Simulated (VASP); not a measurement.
# AgI (P6_3mc) in VASP: notebook, part 2 of 2

VASP 6.6.1. Earlier steps stand in the parts before.

### Step 3. Single point, PBEsol (32.24 Å³/atom)

This run uses another cell than the first one, of 32.24 Å³/atom.

Contents of INCAR:

```
SYSTEM = AgI
PREC     = Accurate       ! precision mode
ENCUT    = 500            ! plane-wave cutoff, eV
EDIFF    = 1E-6           ! SCF threshold, eV
ISMEAR   = -1             ! smearing method
SIGMA    = 0.05           ! smearing width, eV
LREAL    = .FALSE.        ! projectors in reciprocal space
LASPH    = .TRUE.         ! aspherical terms in the spheres
NELM     = 120            ! most SCF steps
ALGO     = Normal         ! electronic algorithm
ISIF     = 2              ! what is computed and relaxed
LWAVE    = .FALSE.        ! write WAVECAR
LCHARG   = .FALSE.        ! write CHGCAR
GGA      = PS             ! functional
NBANDS   = 26             ! bands
GGA_COMPAT= .FALSE.
```

Contents of KPOINTS:

```
regular mesh
0
G
  7 7 4
  0 0 0
```

Contents of POSCAR:

```
AgI
1.0
    4.4963002390      0.0000000000      0.0000000000
   -2.2481501195      3.8939102300      0.0000000000
    0.0000000000      0.0000000000      7.3664875375
I Ag
2 2
Direct
    0.3333333333      0.6666666667      0.5000000000
    0.6666666667      0.3333333333      0.0000000000
    0.3333333333      0.6666666667      0.1300000000
    0.6666666667      0.3333333333      0.6300000000
```

Potentials or basis: VASP PAW PBE potentials, release 64 (I, Ag).

On the command line:

```sh
$ cat potpaw_PBE.64/I/POTCAR potpaw_PBE.64/Ag/POTCAR > POTCAR
$ mpirun -np 1 vasp_std > vasp.out
```

OUTCAR:

```text
SYSTEM = AgI
   PREC = Accurate
   ENCUT = 500
   EDIFF = 1E-6
   ISMEAR = -1
   LREAL = .FALSE.
   LASPH = .TRUE.
   NELM = 120
   ISIF = 2
   GGA = PS

 ion  position               nearest neighbor table
   1  0.333  0.667  0.500-   3 2.73   4 2.77   4 2.77   4 2.77
   2  0.667  0.333  0.000-   4 2.73   3 2.77   3 2.77   3 2.77
   3  0.333  0.667  0.130-   1 2.73   2 2.77   2 2.77   2 2.77
   4  0.667  0.333  0.630-   2 2.73   1 2.77   1 2.77   1 2.77

  LATTYP: Found a hexagonal cell.
 ALAT       =     4.4963002390
 C/A-ratio  =     1.6383442266

  Lattice vectors:

 A1 = (   4.4963002390,   0.0000000000,   0.0000000000)
 A2 = (  -2.2481501195,   3.8939102300,   0.0000000000)
 A3 = (   0.0000000000,   0.0000000000,   7.3664875375)

Analysis of symmetry for initial positions (statically):
=====================================================================
 Subroutine PRICEL returns:
 Original cell was already a primitive cell.

 Routine SETGRP: Setting up the symmetry group for a
 hexagonal supercell.

 Subroutine GETGRP returns: Found 12 space group operations
 (whereof  6 operations were pure point group operations)
 out of a pool of 24 trial point group operations.

The static configuration has the point symmetry C_3v.
 The point group associated with its full space group is C_6v.

Analysis of symmetry for dynamics (positions and initial velocities):
=====================================================================
 Subroutine PRICEL returns:
 Original cell was already a primitive cell.

 Routine SETGRP: Setting up the symmetry group for a
 hexagonal supercell.

 Subroutine GETGRP returns: Found 12 space group operations
 (whereof  6 operations were pure point group operations)
 out of a pool of 24 trial point group operations.

The dynamic configuration has the point symmetry C_3v.
 The point group associated with its full space group is C_6v.
[... 118 lines left out ...]
   EFERMI_NEDOS =   21; number of points for ismear=-14 and -15
   IALGO  =     38    algorithm
   IMIX   =      4    mixing-type and parameters
     AMIX     =   0.40;   BMIX     =  1.00
     AMIX_MAG =   1.60;   BMIX_MAG =  1.00
  volume/ion in A,a.u.               =      32.24       217.59
  Fermi-wavevector in a.u.,A,eV,Ry     =   1.069896  2.021811 15.574297  1.144679
  Thomas-Fermi vector in A             =   2.205590
   LORBIT       =      0    0 simple, 1 ext, 2 COOP (PROOUT), +10 PAW based schemes
   GGA     = PS    functional components
   LHFCALC =     F    Hartree Fock is set to
   AEXX    =    0.0000 exact exchange contribution
   IVDW    =     0    specifies the selected vdW correction
   LEPSILON=     F    determine dielectric tensor
   LRPA    =     F    only Hartree local field effects (RPA)
 non-spin polarized calculation
  energy-cutoff  :      500.00
  volume of cell :      128.97
 maximum number of plane-waves:      3297
 NGX is ok and might be reduce to    36
   NGX = 17   NGY = 17   NGZ = 27

 number of electron      35.9999992 magnetization

 Free energy of the ion-electron system (eV)
  ---------------------------------------------------
  ext. energy  EPLUGINS =         0.00000000
  ---------------------------------------------------
  free energy    TOTEN  =       -10.88360655 eV

  energy without entropy =      -10.88360645  energy(sigma->0) =      -10.88360650

 E-fermi :   4.3424     XC(G=0):  -8.9155

 val. band max:        3.6919787005   @ k =   0.0000   0.0000   0.0000
 cond. band min:       4.9343915136   @ k =   0.0000   0.0000   0.0000
 fundamental gap:      1.2424128131
 Fermi energy:         4.3424123908

 k-point     1 :       0.0000    0.0000    0.0000
  band No.  band energies     occupation
      1      -9.5000      2.00000
      2      -9.1471      2.00000
      3      -0.9526      2.00000
      4      -0.9415      2.00000
      5      -0.8698      2.00000
      6      -0.8698      2.00000
[... 685 lines left out ...]
     25      11.2008      0.00000
     26      11.2008      0.00000

------------------------ aborting loop because EDIFF is reached ----------------------------------------

  FORCE on cell =-STRESS in cart. coord.  units (eV):
  Direction    XX          YY          ZZ          XY          YZ          ZX
  --------------------------------------------------------------------------------------
  -------------------------------------------------------------------------------------
  Total        0.9718815      0.9718815      1.5929988      0.0000000     -0.0000000     -0.0000000
  in kB       12.0731950     12.0731950     19.7890219      0.0000000     -0.0000000     -0.0000000
  external PRESSURE =      14.6451373 kB  Pullay stress =       0.0000000 kB

 VOLUME and BASIS-vectors are now :
 -----------------------------------------------------------------------------
  energy-cutoff  :      500.00
  volume of cell :      128.97
      direct lattice vectors                 reciprocal lattice vectors
     4.496300239  0.000000000  0.000000000     0.222405077  0.128405631  0.000000000
    -2.248150119  3.893910230  0.000000000     0.000000000  0.256811262  0.000000000
     0.000000000  0.000000000  7.366487538     0.000000000  0.000000000  0.135749907

 POSITION                                       TOTAL-FORCE (eV/Angst)
 -----------------------------------------------------------------------------------
     -0.00000      2.59594      3.68324         0.000000     -0.000000      0.101176
      2.24815      1.29797      0.00000        -0.000000      0.000000      0.101176
     -0.00000      2.59594      0.95764         0.000000     -0.000000     -0.101176
      2.24815      1.29797      4.64089        -0.000000      0.000000     -0.101176
 -----------------------------------------------------------------------------------
    total drift:                               -0.000000     -0.000000      0.001513

  FREE ENERGIE OF THE ION-ELECTRON SYSTEM (eV)
  ---------------------------------------------------
  free  energy   TOTEN  =       -10.8836065531 eV

  energy  without entropy=      -10.8836064510  energy(sigma->0) =      -10.88360650
```

OSZICAR:

```text
N       E                     dE             d eps       ncg     rms          rms(c)
DAV:   1     0.198860888928E+03    0.19886E+03   -0.15502E+04  1248   0.117E+03
DAV:   2    -0.112166274357E+01   -0.19998E+03   -0.19232E+03  1378   0.234E+02
DAV:   3    -0.109879287060E+02   -0.98663E+01   -0.98057E+01  1514   0.516E+01
DAV:   4    -0.111651572406E+02   -0.17723E+00   -0.17714E+00  1592   0.678E+00
DAV:   5    -0.111663172770E+02   -0.11600E-02   -0.11600E-02  1440   0.640E-01    0.860E+00
DAV:   6    -0.108880923962E+02    0.27822E+00   -0.10738E+00  1290   0.109E+01    0.628E+00
DAV:   7    -0.108860233478E+02    0.20690E-02   -0.15882E-01  1300   0.180E+00    0.251E+00
DAV:   8    -0.108834450965E+02    0.25783E-02   -0.73267E-03  1328   0.756E-01    0.373E-01
DAV:   9    -0.108835044680E+02   -0.59372E-04   -0.19692E-03  1412   0.414E-01    0.676E-02
DAV:  10    -0.108835608183E+02   -0.56350E-04   -0.78634E-05  1380   0.804E-02    0.305E-02
DAV:  11    -0.108836056117E+02   -0.44793E-04   -0.62481E-05  1314   0.515E-02    0.229E-02
DAV:  12    -0.108836051835E+02    0.42823E-06   -0.13627E-05  1454   0.413E-02    0.650E-03
DAV:  13    -0.108836067919E+02   -0.16085E-05   -0.42436E-06  1288   0.128E-02    0.886E-03
DAV:  14    -0.108836065531E+02    0.23886E-06   -0.44675E-07   858   0.449E-03
   1 F= -.10883607E+02 E0= -.10883607E+02  d E =-.102067E-06
```

It took 76 s on 1 thread of Intel Xeon 8259CL, shared host; peak memory 0.28 GiB.

Results:

```yaml
Free_energy: -10.8836 eV
Pressure: 1.5 GPa
Largest_force: 0.101 eV/Å
Band_gap_on_the_k_mesh: 1.24 eV
```

Forces on the atoms (eV/Å):
```
I    0.000  0.000  0.101
I    0.000  0.000  0.101
Ag   0.000  0.000 -0.101
Ag   0.000  0.000 -0.101
```

Caveat: the PAW data sets were made with another functional, which shifts forces and pressure a little; spin-orbit coupling is left out, which moves the levels of the heavy elements.

### Step 4. Single point, PBEsol (32.93 Å³/atom)

This run uses another cell than the first one, of 32.93 Å³/atom.

Contents of INCAR:

```
SYSTEM = AgI
ALGO = Normal
EDIFF = 1E-6
ENCUT = 500
GGA = PS
GGA_COMPAT = .FALSE.
ISIF = 2
ISMEAR = -1
LASPH = .TRUE.
LCHARG = .FALSE.
LREAL = .FALSE.
LWAVE = .FALSE.
NBANDS = 26
NELM = 120
PREC = Accurate
SIGMA = 0.05
```

Contents of KPOINTS:

```
k-points
0
G
  7 7 4
  0 0 0
```

Contents of POSCAR:

```
AgI
1.0
    4.5279653685      0.0000000000      0.0000000000
   -2.2639826842      3.9213330366      0.0000000000
    0.0000000000      0.0000000000      7.4183659196
I Ag
2 2
Direct
    0.3333333333      0.6666666667      0.5000000000
    0.6666666667      0.3333333333      0.0000000000
    0.3333333333      0.6666666667      0.1300000000
    0.6666666667      0.3333333333      0.6300000000
```

On the command line:

```sh
$ cat potpaw_PBE.64/I/POTCAR potpaw_PBE.64/Ag/POTCAR > POTCAR
$ mpirun -np 1 vasp_std > vasp.out
```

It took 79 s on 1 thread of Intel Xeon 8259CL, shared host; peak memory 0.28 GiB.

The run converged. Its results:

```yaml
Free_energy: -10.9017 eV
Pressure: 0.6 GPa
Largest_force: 0.093 eV/Å
Band_gap_on_the_k_mesh: 1.24 eV
```

Forces in eV/Å, atoms in the order of the input:
```
I    0.000  0.000  0.093
I    0.000  0.000  0.093
Ag   0.000  0.000 -0.093
Ag   0.000  0.000 -0.093
```

Stress tensor (GPa, compression positive):
```
0.41 0.00 0.00
0.00 0.41 0.00
0.00 0.00 1.07
```

Levels at points of the mesh, in eV from the valence-band top:
| k point | band 16 | band 17 | band 18 | band 19 | band 20 | band 21 |
| --- | --- | --- | --- | --- | --- | --- |
| (0.00, 0.00, 0.00) | -0.04 | 0.00 | 0.00 | 1.24 | 2.56 | 5.62 |
| (0.00, 0.00, 0.50) | -0.42 | -0.42 | -0.42 | 2.59 | 2.59 | 5.56 |

Caveat: the PAW data sets were made with another functional, which shifts forces and pressure a little; spin-orbit coupling is left out, which moves the levels of the heavy elements.

### Step 5. Single point, PBEsol (33.62 Å³/atom)

This run uses another cell than the first one, of 33.62 Å³/atom.

Contents of INCAR:

```
PREC = Accurate
ENCUT = 500
EDIFF = 1E-6
ISMEAR = -1
SIGMA = 0.05
LREAL = F
LASPH = T
NELM = 120
ALGO = Normal
ISIF = 2
LWAVE = F
LCHARG = T
GGA = PS
LELF = T
LVHAR = T
NBANDS = 26
GGA_COMPAT = F
```

Contents of KPOINTS:

```
regular mesh
0
Gamma
  7 7 4
```

Contents of POSCAR:

```
AgI
1.0
    4.5591937027      0.0000000000      0.0000000000
   -2.2795968513      3.9483775673      0.0000000000
    0.0000000000      0.0000000000      7.4695286806
I Ag
2 2
Direct
    0.3333333333      0.6666666667      0.5000000000
    0.6666666667      0.3333333333      0.0000000000
    0.3333333333      0.6666666667      0.1300000000
    0.6666666667      0.3333333333      0.6300000000
```

On the command line:

```sh
$ cat potpaw_PBE.64/I/POTCAR potpaw_PBE.64/Ag/POTCAR > POTCAR
$ mpirun -np 1 vasp_std > vasp.out
```

Wall time 80 s (1 thread of Intel Xeon 8259CL, shared host); peak memory 0.28 GiB.

It converged, with:

* Free energy: -10.9065 eV
* Pressure: -0.1 GPa
* Largest force: 0.086 eV/Å
* Band gap on the k mesh: 1.24 eV

Forces on the atoms (eV/Å):
```
I    0.000  0.000  0.086
I    0.000  0.000  0.086
Ag   0.000  0.000 -0.086
Ag   0.000  0.000 -0.086
```

Stress tensor (GPa, compression positive):
```
-0.29  0.00  0.00
 0.00 -0.29  0.00
 0.00  0.00  0.27
```

Levels at points of the mesh, in eV from the valence-band top:
```tsv
k point	band 14	band 15	band 16	band 17	band 18	band 19	band 20	band 21	band 22	band 23
(0.00, 0.00, 0.00)	-0.78	-0.78	-0.04	0.00	0.00	1.24	2.57	5.66	5.66	5.79
(0.00, 0.00, 0.50)	-1.77	-0.41	-0.41	-0.41	-0.41	2.59	2.59	5.56	5.56	5.98
```

Caveat: the PAW data sets were made with another functional, which shifts forces and pressure a little; spin-orbit coupling is left out, which moves the levels of the heavy elements.

### Step 6. The runs side by side

```tsv
level	cell	gap on the mesh (eV)	pressure (GPa)	largest force (eV/Å)
PBE	a = 4.590, b = 4.590, c = 7.520 Å, angles 90.0, 90.0, 120.0°, 4 atoms	1.38	1.8	0.08
PBEsol	a = 4.496, b = 4.496, c = 7.366 Å, angles 90.0, 90.0, 120.0°, 4 atoms	1.24	1.5	0.10
PBEsol	a = 4.528, b = 4.528, c = 7.418 Å, angles 90.0, 90.0, 120.0°, 4 atoms	1.24	0.6	0.09
PBEsol	a = 4.559, b = 4.559, c = 7.470 Å, angles 90.0, 90.0, 120.0°, 4 atoms	1.24	-0.1	0.09
```

Alike in all rows: task single point; potentials or basis VASP PAW PBE potentials, release 64 (I, Ag); no spin polarisation; k mesh 7 × 7 × 4; cutoff (eV) 500; smearing fermi-dirac 0.05 eV.

Caveats: spin-orbit coupling is left out, which moves the levels of the heavy elements; the PAW data sets were made with another functional, which shifts forces and pressure a little (at least some runs).

Absolute energies hang on the potentials; compare differences alone.
